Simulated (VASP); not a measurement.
# BaZrO3 (Pm-3m) in VASP: single point with PBE

Aim: the single point of BaZrO3 with PBE.

Everything below comes from runs of VASP 6.6.1. Logs are shortened: lines on timing, memory, paths and dates and some standing lists are left out, and cuts for length are marked.

### 1 The cell of the first run

Symmetry: Pm-3m, No. 221, cubic system. Conventional cell: a = 4.227 Å, b = 4.227 Å, c = 4.227 Å, α = 90.00°, β = 90.00°, γ = 90.00°. Ba (site symmetry m-3m) has 12 O at 2.99 Å and 8 Zr at 3.66 Å within 3.9 Å. Within 2.8 Å of Zr (site symmetry m-3m) lie 6 O at 2.11 Å. O (site symmetry 4/mmm) has 2 Zr at 2.11 Å within 2.8 Å.

### 2 Single point, PBE

File INCAR:

```
  PREC = Accurate
  ENCUT = 600
  EDIFF = 1E-6
  ISMEAR = 0
  SIGMA = 0.02
  LREAL = F
  LASPH = T
  NELM = 120
  ALGO = Normal
  ISIF = 2
  LWAVE = F
  LCHARG = F
  GGA = PE
  NBANDS = 28
  GGA_COMPAT = F
```

File KPOINTS:

```
Automatic mesh
0
Gamma
  6 6 6
```

File POSCAR:

```
BaZrO3
1.0
    4.2272125528      0.0000000000      0.0000000000
    0.0000000000      4.2272125528      0.0000000000
    0.0000000000      0.0000000000      4.2272125528
Ba Zr O
1 1 3
Direct
    0.0000000000      0.0000000000      0.0000000000
    0.5000000000      0.5000000000      0.5000000000
    0.5000000000      0.5000000000      0.0000000000
    0.0000000000      0.5000000000      0.5000000000
    0.5000000000      0.0000000000      0.5000000000
```

Potentials or basis: VASP PAW PBE potentials, release 64 (Ba_sv, Zr_sv, O).

Run with:

```
$ cat potpaw_PBE.64/Ba_sv/POTCAR potpaw_PBE.64/Zr_sv/POTCAR potpaw_PBE.64/O/POTCAR > POTCAR
$ mpirun -np 1 vasp_std > vasp.out
```

OUTCAR:

```text
PREC = Accurate
   ENCUT = 600
   EDIFF = 1E-6
   ISMEAR = 0
   LREAL = F
   LASPH = T
   NELM = 120
   ISIF = 2
   GGA = PE

 ion  position               nearest neighbor table
   1  0.000  0.000  0.000-   3 2.99   4 2.99   5 2.99   4 2.99   5 2.99   3 2.99   4 2.99   4 2.99
                             3 2.99   5 2.99   5 2.99   3 2.99   2 3.66   2 3.66   2 3.66   2 3.66
   2  0.500  0.500  0.500-   3 2.11   4 2.11   5 2.11   3 2.11   5 2.11   4 2.11   1 3.66   1 3.66
                             1 3.66   1 3.66   1 3.66   1 3.66   1 3.66   1 3.66
   3  0.500  0.500  0.000-   2 2.11   2 2.11   1 2.99   1 2.99   1 2.99   1 2.99
   4  0.000  0.500  0.500-   2 2.11   2 2.11   1 2.99   1 2.99   1 2.99   1 2.99
   5  0.500  0.000  0.500-   2 2.11   2 2.11   1 2.99   1 2.99   1 2.99   1 2.99

  LATTYP: Found a simple cubic cell.
 ALAT       =     4.2272125528

  Lattice vectors:

 A1 = (   4.2272125528,   0.0000000000,   0.0000000000)
 A2 = (   0.0000000000,   4.2272125528,   0.0000000000)
 A3 = (   0.0000000000,   0.0000000000,   4.2272125528)

Analysis of symmetry for initial positions (statically):
=====================================================================
 Subroutine PRICEL returns:
 Original cell was already a primitive cell.

 Routine SETGRP: Setting up the symmetry group for a
 simple cubic supercell.

 Subroutine GETGRP returns: Found 48 space group operations
 (whereof 48 operations were pure point group operations)
 out of a pool of 48 trial point group operations.

The static configuration has the point symmetry O_h .

Analysis of symmetry for dynamics (positions and initial velocities):
=====================================================================
 Subroutine PRICEL returns:
 Original cell was already a primitive cell.

 Routine SETGRP: Setting up the symmetry group for a
 simple cubic supercell.

 Subroutine GETGRP returns: Found 48 space group operations
 (whereof 48 operations were pure point group operations)
 out of a pool of 48 trial point group operations.

The dynamic configuration has the point symmetry O_h .

 Subroutine INISYM returns: Found 48 space group operations
 (whereof 48 operations are pure point group operations),
 and found     1 'primitive' translations

----------------------------------------------------------------------------------------

                                     Primitive cell

  volume of cell :      75.5374

  direct lattice vectors                    reciprocal lattice vectors
     4.227212553  0.000000000  0.000000000     0.236562507  0.000000000  0.000000000
     0.000000000  4.227212553  0.000000000     0.000000000  0.236562507  0.000000000
     0.000000000  0.000000000  4.227212553     0.000000000  0.000000000  0.236562507

  length of vectors
     4.227212553  4.227212553  4.227212553     0.236562507  0.236562507  0.236562507

  position of ions in fractional coordinates (direct lattice)
     0.000000000  0.000000000  0.000000000
     0.500000000  0.500000000  0.500000000
     0.500000000  0.500000000  0.000000000
     0.000000000  0.500000000  0.500000000
     0.500000000  0.000000000  0.500000000

  ion indices of the primitive-cell ions
   primitive index   ion index
                 1           1
                 2           2
                 3           3
                 4           4
                 5           5

----------------------------------------------------------------------------------------

 KPOINTS: Automatic mesh

Automatic generation of k-mesh.
 Grid dimensions read from file:
 generate k-points for:    6    6    6

 Generating k-lattice:

  Cartesian coordinates                     Fractional coordinates (reciprocal lattice)
     0.039427085  0.000000000  0.000000000     0.166666667  0.000000000  0.000000000
     0.000000000  0.039427085  0.000000000     0.000000000  0.166666667  0.000000000
     0.000000000  0.000000000  0.039427085     0.000000000  0.000000000  0.166666667

  Length of vectors
     0.039427085  0.039427085  0.039427085

  Shift w.r.t. Gamma in fractional coordinates (k-lattice)
     0.000000000  0.000000000  0.000000000

 Subroutine IBZKPT returns following result:
 ===========================================

 Found     20 irreducible k-points:

 Following reciprocal coordinates:
            Coordinates               Weight
  0.000000  0.000000  0.000000      1.000000
  0.166667  0.000000  0.000000      6.000000
  0.333333  0.000000  0.000000      6.000000
  0.500000  0.000000  0.000000      3.000000
  0.166667  0.166667  0.000000     12.000000
  0.333333  0.166667  0.000000     24.000000
[... 12 lines left out ...]
  0.500000  0.500000  0.333333      6.000000
  0.500000  0.500000  0.500000      1.000000
   k-points           NKPTS =     20   k-points in BZ     NKDIM =     20   number of bands    NBANDS=     28
   number of dos      NEDOS =    301   number of ions     NIONS =      5
   total plane-waves  NPLWV =  46656
   dimension x,y,z NGX =    36 NGY =   36 NGZ =   36
   dimension x,y,z NGXF=    72 NGYF=   72 NGZF=   72
   ions per type =               1   1   3
   NGX,Y,Z   is equivalent  to a cutoff of  14.16, 14.16, 14.16 a.u.
   NGXF,Y,Z  is equivalent  to a cutoff of  28.32, 28.32, 28.32 a.u.
 SYSTEM =  unknown system
   PREC   = accura    normal or accurate (medium, high low for compatibility)
   ISTART =      0    job   : 0-new  1-cont  2-samecut
   ICHARG =      2    charge: 1-file 2-atom 10-const
   ISPIN  =      1    spin polarized calculation?
   LNONCOLLINEAR =      F non collinear calculations
   LSORBIT =      F    spin-orbit coupling
   LASPH  =      T    aspherical Exc in radial PAW
   ENCUT  =  600.0 eV  44.10 Ry    6.64 a.u.   8.44  8.44  8.44*2*pi/ulx,y,z
   NELM   =    120;   NELMIN=  2; NELMDL= -5     # of ELM steps
   EDIFF  = 0.1E-05   stopping-criterion for ELM
   LREAL  =      F    real-space projection
   EDIFFG = 0.1E-04   stopping-criterion for IOM
   NSW    =      0    number of steps for IOM
   IBRION =     -1    ionic relax: 0-MD 1-quasi-New 2-CG
   NFREE  =      0    steps in history (QN), initial steepest desc. (CG)
   ISIF   =      2    stress and relaxation
   ISYM   =      2    0-nonsym 1-usesym 2-fastsym
   POTIM  = 0.5000    time-step for ionic-motion
   TEBEG  =    0.0;   TEEND  =   0.0 temperature during run
   PSTRESS=    0.0 pullay stress
   NELECT =      40.0000    total number of electrons
   NUPDOWN=      -1.0000    fix difference up-down
   EMIN   =  10.00;   EMAX   =-10.00  energy-range for DOS
   EFERMI =   0.00;   METHOD = LEGACY
   ISMEAR =     0;   SIGMA  =   0.02  broadening in eV -4-tet -1-fermi 0-gaus
   EFERMI_NEDOS =   21; number of points for ismear=-14 and -15
   IALGO  =     38    algorithm
   IMIX   =      4    mixing-type and parameters
     AMIX     =   0.40;   BMIX     =  1.00
     AMIX_MAG =   1.60;   BMIX_MAG =  1.00
  volume/ion in A,a.u.               =      15.11       101.95
  Fermi-wavevector in a.u.,A,eV,Ry     =   1.324466  2.502877 23.867471  1.754210
  Thomas-Fermi vector in A             =   2.453998
   LORBIT       =      0    0 simple, 1 ext, 2 COOP (PROOUT), +10 PAW based schemes
   GGA     = PE    functional components
   LHFCALC =     F    Hartree Fock is set to
   AEXX    =    0.0000 exact exchange contribution
   IVDW    =     0    specifies the selected vdW correction
   LEPSILON=     F    determine dielectric tensor
   LRPA    =     F    only Hartree local field effects (RPA)
 non-spin polarized calculation
 Gauss-broadening in eV      SIGMA  =   0.02
  energy-cutoff  :      600.00
  volume of cell :       75.54
 maximum number of plane-waves:      2560
 NGX is ok and might be reduce to    36
   NGX = 17   NGY = 17   NGZ = 17

 number of electron      40.0000022 magnetization

 Free energy of the ion-electron system (eV)
  ---------------------------------------------------
  ext. energy  EPLUGINS =         0.00000000
  ---------------------------------------------------
  free energy    TOTEN  =       -41.73101572 eV

  energy without entropy =      -41.73101572  energy(sigma->0) =      -41.73101572

 E-fermi :   3.7982     XC(G=0): -10.6424

 val. band max:        3.6073429618   @ k =   0.5000   0.5000   0.5000
 cond. band min:       6.7405376114   @ k =   0.0000   0.0000   0.0000
 fundamental gap:      3.1331946497
 Fermi energy:         3.7981967643

 k-point     1 :       0.0000    0.0000    0.0000
  band No.  band energies     occupation
      1     -43.5717      2.00000
      2     -21.7869      2.00000
      3     -21.6991      2.00000
      4     -21.6991      2.00000
      5     -21.6991      2.00000
      6     -12.7192      2.00000
[... 20 lines left out ...]
     27      10.7869      0.00000
     28      10.7869      0.00000

 k-point     2 :       0.1667    0.0000    0.0000
  band No.  band energies     occupation
      1     -43.5710      2.00000
      2     -21.8704      2.00000
      3     -21.6976      2.00000
      4     -21.6976      2.00000
      5     -21.6585      2.00000
      6     -12.7189      2.00000
[... 20 lines left out ...]
     27      10.7874      0.00000
     28      11.6178      0.00000

 k-point     3 :       0.3333    0.0000    0.0000
  band No.  band energies     occupation
      1     -43.5696      2.00000
      2     -21.9937      2.00000
      3     -21.6946      2.00000
      4     -21.6946      2.00000
      5     -21.6170      2.00000
      6     -12.8078      2.00000
[... 20 lines left out ...]
     27      11.0938      0.00000
     28      11.1894      0.00000

 k-point     4 :       0.5000    0.0000    0.0000
  band No.  band energies     occupation
      1     -43.5688      2.00000
      2     -22.0490      2.00000
      3     -21.6931      2.00000
      4     -21.6931      2.00000
      5     -21.6006      2.00000
      6     -12.8605      2.00000
[... 454 lines left out ...]
     27      11.7146      0.00000
     28      12.3849      0.00000

 k-point    19 :       0.5000    0.5000    0.3333
  band No.  band energies     occupation
      1     -43.5639      2.00000
      2     -21.9070      2.00000
      3     -21.9070      2.00000
      4     -21.8526      2.00000
      5     -21.6810      2.00000
      6     -11.8369      2.00000
[... 20 lines left out ...]
     27      11.9691      0.00000
     28      12.7003      0.00000

 k-point    20 :       0.5000    0.5000    0.5000
  band No.  band energies     occupation
      1     -43.5632      2.00000
      2     -21.9050      2.00000
      3     -21.9050      2.00000
      4     -21.9050      2.00000
      5     -21.6729      2.00000
      6     -11.5784      2.00000
[... 20 lines left out ...]
     27      12.5844      0.00000
     28      12.5844      0.00000

------------------------ aborting loop because EDIFF is reached ----------------------------------------

  FORCE on cell =-STRESS in cart. coord.  units (eV):
  Direction    XX          YY          ZZ          XY          YZ          ZX
  --------------------------------------------------------------------------------------
  -------------------------------------------------------------------------------------
  Total        0.3711356      0.3711356      0.3711356     -0.0000000     -0.0000000      0.0000000
  in kB        7.8719255      7.8719255      7.8719255     -0.0000000     -0.0000000      0.0000000
  external PRESSURE =       7.8719255 kB  Pullay stress =       0.0000000 kB

 VOLUME and BASIS-vectors are now :
 -----------------------------------------------------------------------------
  energy-cutoff  :      600.00
  volume of cell :       75.54
      direct lattice vectors                 reciprocal lattice vectors
     4.227212553  0.000000000  0.000000000     0.236562507  0.000000000  0.000000000
     0.000000000  4.227212553  0.000000000     0.000000000  0.236562507  0.000000000
     0.000000000  0.000000000  4.227212553     0.000000000  0.000000000  0.236562507

 POSITION                                       TOTAL-FORCE (eV/Angst)
 -----------------------------------------------------------------------------------
      0.00000      0.00000      0.00000         0.000000      0.000000      0.000000
      2.11361      2.11361      2.11361         0.000000      0.000000      0.000000
      2.11361      2.11361      0.00000         0.000000      0.000000      0.000000
      0.00000      2.11361      2.11361         0.000000      0.000000      0.000000
      2.11361      0.00000      2.11361         0.000000      0.000000      0.000000
 -----------------------------------------------------------------------------------
    total drift:                                0.000000      0.000000      0.000000

  FREE ENERGIE OF THE ION-ELECTRON SYSTEM (eV)
  ---------------------------------------------------
  free  energy   TOTEN  =       -41.7310157212 eV

  energy  without entropy=      -41.7310157212  energy(sigma->0) =      -41.73101572
```

Wall time 73 s (1 thread of Intel Xeon 8481C, shared host); peak memory 0.23 GiB.

What came out:

```yaml
Free_energy: -41.7310 eV
Pressure: 0.8 GPa
Band_gap_on_the_k_mesh: 3.13 eV (least direct gap 3.38 eV)
```

Levels at points of the mesh, in eV from the valence-band top:
```csv
k point,band 17,band 18,band 19,band 20,band 21,band 22,band 23,band 24
"(0.00, 0.00, 0.00)",-0.95,-0.25,-0.25,-0.25,3.13,3.13,3.13,4.62
"(0.50, 0.00, 0.00)",-1.69,-1.61,-0.49,-0.49,3.55,5.54,5.54,6.34
"(0.50, 0.50, 0.00)",-0.93,-0.93,-0.85,-0.07,5.52,5.52,6.31,6.34
"(0.50, 0.50, 0.50)",-2.52,0.00,0.00,0.00,5.88,5.88,5.88,6.78
```

Caveat: spin-orbit coupling is left out, which moves the levels of the heavy elements. A k mesh can miss the band edges.
